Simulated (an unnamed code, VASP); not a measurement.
**One calculation of MoS2, two programs**

Contents of INCAR:

```
  PREC = Accurate
  ENCUT = 400
  EDIFF = 1E-6
  ISMEAR = 0
  SIGMA = 0.04
  LREAL = False
  LASPH = True
  NELM = 120
  ALGO = Normal
  ISIF = 2
  LWAVE = False
  LCHARG = True
  LDIPOL = True
  IDIPOL = 3
  DIPOL = 0.5 0.5 0.377
  GGA = PS
  IVDW = 13
  LELF = True
  LVHAR = True
  LVACPOTAV = True
  NBANDS = 20
  GGA_COMPAT = False
  NELMDL = -8
```

File KPOINTS:

```
Automatic mesh
0
Gamma
  12 12 1
```

Contents of POSCAR:

```
MoS2
1.0
    3.1251687922      0.0000000000      0.0000000000
   -1.5625843961      2.7064755652      0.0000000000
    0.0000000000      0.0000000000     24.4600000000
S Mo
2 1
Direct
    0.6666666667      0.3333333333      0.3135907387
    0.6666666667      0.3333333333      0.4412108060
    0.3333333333      0.6666666667      0.3773884989
```

Input for the unnamed code:

```yaml
crystal:
  lattice:
    - [3.1251687922, 0.0, 0.0]
    - [-1.5625843961, 2.7064755652, 0.0]
    - [0.0, 0.0, 24.46]
  atoms:
    - { symbol: S, position: [0.6666666667, 0.3333333333, 0.3135907387] }
    - { symbol: Mo, position: [0.3333333333, 0.6666666667, 0.3773884989] }
    - { symbol: S, position: [0.6666666667, 0.3333333333, 0.441210806] }
basis:
  ecutwfc: 420
kpoints:
  mp_grid: { grid: [12, 12, 1] }
hamiltonian:
  xc: pbesol
  dispersion: d4
  pseudopotentials: { kind: paw, paw: { folder: soft_1 } }
scf:
  occupations: { method: gaussian, width: 0.04 }
  n_extra_bands: 7
  max_iter: 160
output:
  forces: true
  eigenvalues: true
  write_density: true
  write_potential: true
  elf: true
  volumetric_format: npy
efield:
  axis: 3
  dipole_correction: true
```

Alike in both runs: task single point; functional PBEsol; dispersion D4; k mesh 12 × 12 × 1; occupations gaussian, width 0.04 eV; no spin polarisation.

|  | VASP | unnamed code |
| --- | --- | --- |
| version | VASP 6.6.1 | unnamed code |
| potentials or method | VASP PAW PBE potentials, release 64 (S, Mo_sv), cutoff 400 eV | scalar-relativistic, plane waves, PAW |
| valence electrons in the cell | 26 | 26 |

VASP gave:

| Item | Value |
| --- | --- |
| gap on the k mesh at the Fermi level (eV) | 1.87 |
| least direct gap on the mesh (eV) | 1.87 |
| rms of the force components (eV/Å) | 0.006 |

Task: What did the unnamed code give for the same quantities?

Result: gap on the k mesh at the Fermi level (eV): 1.86; least direct gap on the mesh (eV): 1.86; rms of the force components (eV/Å): 0.007.

VASP's potentials were made for PBE, not for PBEsol, and the unnamed code warns of the same on its side.

Cost of the runs:

- unnamed code: 4.7 s of wall time on 2 threads of an AMD EPYC 7R43 (Zen 3), started by `dft run input.yaml --threads 2 --pin off --max-ram 5120MiB --backend cpu --events-out ev --progress --plain --runs-dir out`.

Each time is that of a single run on a shared host, so it is rough. A run may also have computed things that aren't shown. The unnamed code was a development build.
